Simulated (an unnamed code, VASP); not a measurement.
K3Zn2: VASP beside the unnamed code

```
K Zn
1.0
     5.62456    0.00000    0.00000
    -2.81228    4.87101    0.00000
     0.00000    0.00000    5.10153
K Zn
3 2
Direct
  0.50000 0.00000 0.50000
  0.00000 0.50000 0.50000
  0.50000 0.50000 0.50000
  0.00000 0.00000 0.69897
  0.00000 0.00000 0.30103
```

Alike in both runs: task relaxation of cell and atoms; functional PBE; k mesh 6 × 6 × 4; occupations gaussian, width 0.1 eV; no spin polarisation.

|  | VASP | unnamed code |
| --- | --- | --- |
| version | VASP 6.6.1 | unnamed code |
| potentials or method | VASP PAW PBE potentials, release 64 (K_sv, Zn) | scalar-relativistic, plane waves, PAW |
| plane-wave cutoff (eV) | 600 | 420 |
| valence electrons in the cell | 51 | 51 |

The unnamed code gave:

| Item | Value |
| --- | --- |
| gap on the k mesh at the Fermi level, each at its own relaxed structure (eV) | none |
| relaxed volume (Å³/atom) | 48.35 |
| relaxed length of the cell vector where the two differ most in proportion (Å) | 7.701 |

Question: What did VASP give for the same quantities?

Answer: gap on the k mesh at the Fermi level, each at its own relaxed structure (eV): none; relaxed volume (Å³/atom): 48.91; relaxed length of the cell vector where the two differ most in proportion (Å): 7.739.

A gap of «none» marks a metal or a gap that the smearing closes.

Noted on VASP's run: the volume moved by over 15 %.

Run times:

|  | VASP | unnamed code |
| --- | --- | --- |
| wall time | not given | 78 s |
| run on | 1 core | 1 thread |
| processor | AMD EPYC 9R45 (Zen 5) | Intel Xeon at 2.7 GHz |
| launch command | `mpirun -np 1 vasp_std > vasp.out` | `dft run input.yaml --threads 1 --pin off --max-ram 2560MiB --backend cpu --events-out ev --progress --plain --runs-dir out` |

Each time is that of a single run on a host shared with other jobs, which can slow it. The unnamed code's time covers its whole relaxation, of 12 steps. The unnamed code was a development build.
